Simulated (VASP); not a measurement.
A run of VASP 6.6.1 is set up as follows.

The input INCAR:

```
ALGO     = Normal         # electronic algorithm
EDIFF    = 1E-6           # SCF threshold, eV
ENCUT    = 520            # plane-wave cutoff, eV
GGA      = RP             # functional
ISIF     = 2              # what is computed and relaxed
ISMEAR   = -1             # smearing method
LASPH    = True           # aspherical terms in the spheres
LCHARG   = True           # write CHGCAR
LELF     = True           # ELF
LREAL    = False          # projectors in reciprocal space
LVHAR    = True         
LWAVE    = False          # write WAVECAR
NBANDS   = 17             # bands
NELM     = 100            # most SCF steps
PREC     = Accurate       # precision mode
SIGMA    = 0.1            # smearing width, eV
```

Contents of KPOINTS:

```
k-points
0
Gamma
  11 11 7
```

The input POSCAR:

```
Ca
1.0
   -3.6161728478      3.6161838272      1.9545353153
    3.6161838272     -3.6161728478      1.9545353153
    3.6181005151      3.6181005151     -1.9545152067
Ca
2
Direct
    0.9999955831      0.0000044169      0.0000000000
    0.7500044169      0.2499955831      0.5000000000
```

Potentials or basis: VASP PAW PBE potentials, release 64 (Ca_sv).

Run with:

```sh
$ cat potpaw_PBE.64/Ca_sv/POTCAR > POTCAR
$ mpirun -np 1 vasp_std > vasp.out
```

(1) Predict the band gap on the k mesh.

(2) Estimate the pressure.

Answers

(1) zero (bands 10 and 11 overlap by 1.16 eV).

(2) -1.2 GPa.

Caveat: the PAW data sets were made with another functional, which shifts forces and pressure a little.

Cost: the RPBE single point behind this (2 atoms in its input) took 8.1 min of wall time on one MPI rank of Intel Xeon (Emerald Rapids). The host was shared with other jobs.
